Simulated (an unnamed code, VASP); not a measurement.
Na2AgSbF6 in VASP and in the unnamed code

```
Na Ag Sb F
1.0
     0.00000    4.57131    4.57131
     4.57131    0.00000    4.57131
     4.57131    4.57131    0.00000
Na Ag Sb F
2 1 1 6
Cartesian
  6.8570 6.8570 6.8570
  2.2857 2.2857 2.2857
  4.5713 4.5713 4.5713
  0.0000 0.0000 0.0000
  2.1745 4.5713 4.5713
  4.5713 4.5713 2.1745
  6.9681 4.5713 4.5713
  4.5713 2.1745 4.5713
  4.5713 6.9681 4.5713
  4.5713 4.5713 6.9681
```

Alike in both runs: task single point; functional PBE; dispersion D3(BJ); k mesh 4 × 4 × 4; no spin polarisation.

```csv
,VASP,unnamed code
version,VASP 6.6.1,unnamed code
potentials or method,"VASP PAW PBE potentials, release 64 (Na_pv, Ag, Sb, F), cutoff 520 eV","plane waves, PAW"
occupations,"gaussian, width 0.01 eV",fixed
valence electrons in the cell,72,94
```

|  | VASP | unnamed code | unnamed code less VASP |
| --- | --- | --- | --- |
| gap on the k mesh at the Fermi level (eV) | 1.66 | 1.66 | +0.008 |

VASP's potentials hold 72 valence electrons a cell and the unnamed code's 94, so a difference there can come from the potentials and not from the codes.

Neither program's run includes spin-orbit coupling.
